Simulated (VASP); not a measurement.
Input of a VASP 6.6.1 run:

The input INCAR:

```
PREC = Accurate
ENCUT = 500
EDIFF = 1E-6
ISMEAR = 0
SIGMA = 0.02
LREAL = False
LASPH = True
NELM = 120
ALGO = Normal
ISIF = 2
LWAVE = False
LCHARG = False
GGA = PE
NBANDS = 56
GGA_COMPAT = False
```

File KPOINTS:

```
regular mesh
0
Gamma
  5 5 5
```

POSCAR

```
Si7Ge
1.0
   -5.5000850000      5.5000900000      0.0041900000
    0.0039570000      5.4998470000     -5.4993040000
   -5.4998260000     -0.0039410000     -5.4992880000
Si Ge
14 2
Direct
    0.6258803727      0.6265234951      0.1213582804
    0.1259011513      0.1204257592      0.6274937707
    0.9994973351      0.5000124528      0.0011167533
    0.4995089417      0.9999876983      0.5010185743
    0.4997235314      0.9999029041      0.0008575097
    0.9994625463      0.0000922158      0.5010488872
    0.4994769357      0.4999917371      0.0010720673
    0.6220621447      0.6280203712      0.6291065934
    0.1247081708      0.1247027686      0.1257385339
    0.6258481099      0.1204160987      0.6274754908
    0.1258653603      0.6264858865      0.1214967587
    0.1220663877      0.6281248777      0.6291537693
    0.6247375836      0.1246844149      0.1257146231
    0.9997562954      0.9998667639      0.0008788971
    0.0001080971      0.5001110096      0.5011841711
    0.5001077212      0.5001000571      0.5010397398
```

Potentials or basis: VASP PAW PBE potentials, release 64 (Si, Ge_d).

Command:

```console
$ cat potpaw_PBE.64/Si/POTCAR potpaw_PBE.64/Ge_d/POTCAR > POTCAR
$ mpirun -np 1 vasp_std > vasp.out
```

(1) Estimate the band gap on the k mesh.

(2) What does it give for the largest force?

(3) Estimate the pressure.

## Answers

(1) 0.51 eV.

(2) 0.037 eV/Å.

(3) -0.1 GPa.

Cost: the PBE single point behind this (16 atoms in its input) needed 45 min on one MPI rank of Intel Xeon 8259CL. The host was shared, so the time is rough.
